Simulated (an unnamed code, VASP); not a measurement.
## One calculation of S, two programs

File INCAR:

```
  ALGO = Normal
  EDIFF = 1E-7
  EDIFFG = -0.05
  ENCUT = 500
  GGA = PS
  GGA_COMPAT = False
  IBRION = 2
  ISIF = 3
  ISMEAR = 0
  LASPH = True
  LCHARG = False
  LREAL = False
  LWAVE = False
  NELM = 120
  NELMIN = 4
  NSW = 100
  PREC = Accurate
  SIGMA = 0.1
```

KPOINTS

```
k-points
0
Gamma
  8 8 8
```

The input POSCAR:

```
S
1.0
   -1.8161791300      1.8161791300      1.8161791300
    1.8161791300     -1.8161791300      1.8161791300
    1.8161791300      1.8161791300     -1.8161791300
S
1
Direct
    0.0000000000      0.0000000000      0.0000000000
```

Input for the unnamed code:

```yaml
crystal:
  lattice:
    - [-1.81617913, 1.81617913, 1.81617913]
    - [1.81617913, -1.81617913, 1.81617913]
    - [1.81617913, 1.81617913, -1.81617913]
  atoms:
    - { symbol: S, position: [0.0, 0.0, 0.0] }
basis:
  ecutwfc: 420
kpoints:
  mp_grid: { grid: [8, 8, 8] }
hamiltonian:
  xc: pbesol
scf:
  occupations: { method: gaussian, width: 0.1 }
output:
  forces: true
  stress: true
  eigenvalues: true
relax:
  adjacent_minimum: "off"
  f_tol: 0.05
  max_steps: 80
  cell: { stress_tol: 0.5 }
```

Alike in both runs: task relaxation of cell and atoms; functional PBEsol; k mesh 8 × 8 × 8; occupations gaussian, width 0.1 eV; no spin polarisation.

|  | VASP | unnamed code |
| --- | --- | --- |
| version | VASP 6.6.1 | unnamed code |
| potentials or method | VASP PAW PBE potentials, release 64 (S), cutoff 500 eV | scalar-relativistic, plane waves, PAW |
| valence electrons in the cell | 6 | 6 |

|  | VASP | unnamed code | unnamed code less VASP |
| --- | --- | --- | --- |
| gap on the k mesh at the Fermi level, each at its own relaxed structure (eV) | none | none | - |
| relaxed volume (Å³/atom) | 14.83 | 14.83 | 0.000 |
| relaxed cell length with the largest relative difference (Å) | 2.681 | 2.681 | 0.0000 |

VASP's potentials were made for PBE, not for PBEsol. A gap of «none» marks a metal or a gap that the smearing closes.

Noted on VASP's run: the volume moved by over 15 %.

Time and hardware:

|  | unnamed code | VASP |
| --- | --- | --- |
| wall time | 3.3 s | not given |
| run on | 1 thread | 1 core |
| processor | Intel Xeon at 2.7 GHz | Intel Xeon Platinum 8375C (Ice Lake) |
| launch command | `dft run input.yaml --threads 1 --pin off --max-ram 2560MiB --backend cpu --events-out ev --progress --plain --runs-dir out` | `mpirun -np 1 vasp_std > vasp.out` |

Each time is that of a single run on a host shared with other jobs, which can slow it. The unnamed code's time covers its whole relaxation, of 6 steps. The unnamed code was a development build.
